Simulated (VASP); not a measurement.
A run of VASP 6.6.1:

File INCAR:

```
SYSTEM = Sb2Se3
PREC = Accurate
ENCUT = 520
EDIFF = 1E-6
ISMEAR = -1
SIGMA = 0.02
LREAL = Auto
LASPH = .TRUE.
NELM = 80
ALGO = Normal
ISIF = 2
LWAVE = .FALSE.
LCHARG = .FALSE.
GGA = PE
NBANDS = 72
```

KPOINTS

```
regular mesh
0
G
  3 7 3
  0 0 0
```

POSCAR

```
Sb2Se3
1.0
   11.7700000000      0.0000000000      0.0000000000
    0.0000000000      3.9620000000      0.0000000000
    0.0000000000      0.0000000000     11.6200000000
Sb Se
8 12
Direct
    0.0255713832      0.2500000000      0.3283515962
    0.9744286168      0.7500000000      0.6716484038
    0.4744286168      0.7500000000      0.8283515962
    0.5255713832      0.2500000000      0.1716484038
    0.1487816596      0.7500000000      0.0390513175
    0.8512183404      0.2500000000      0.9609486825
    0.3512183404      0.2500000000      0.5390513175
    0.6487816596      0.7500000000      0.4609486825
    0.0553799225      0.2500000000      0.8689416151
    0.9446200775      0.7500000000      0.1310583849
    0.4446200775      0.7500000000      0.3689416151
    0.5553799225      0.2500000000      0.6310583849
    0.1289032047      0.7500000000      0.4474976074
    0.8710967953      0.2500000000      0.5525023926
    0.3710967953      0.2500000000      0.9474976074
    0.6289032047      0.7500000000      0.0525023926
    0.2151607997      0.2500000000      0.1957504168
    0.7848392003      0.7500000000      0.8042495832
    0.2848392003      0.7500000000      0.6957504168
    0.7151607997      0.2500000000      0.3042495832
```

Potentials or basis: VASP PAW PBE potentials, release 64 (Sb, Se).

Command:

```console
$ cat potpaw_PBE.64/Sb/POTCAR potpaw_PBE.64/Se/POTCAR > POTCAR
$ mpirun -np 1 vasp_std > vasp.out
```

Hardware: 1 thread of Intel Xeon 8259CL (shared host).

Task: Estimate the wall time of this run.

Result: Run time: 35 min on 1 thread of Intel Xeon 8259CL, on a shared host, peak memory 0.74 GiB. Counts: scf iterations 16, k points 16.
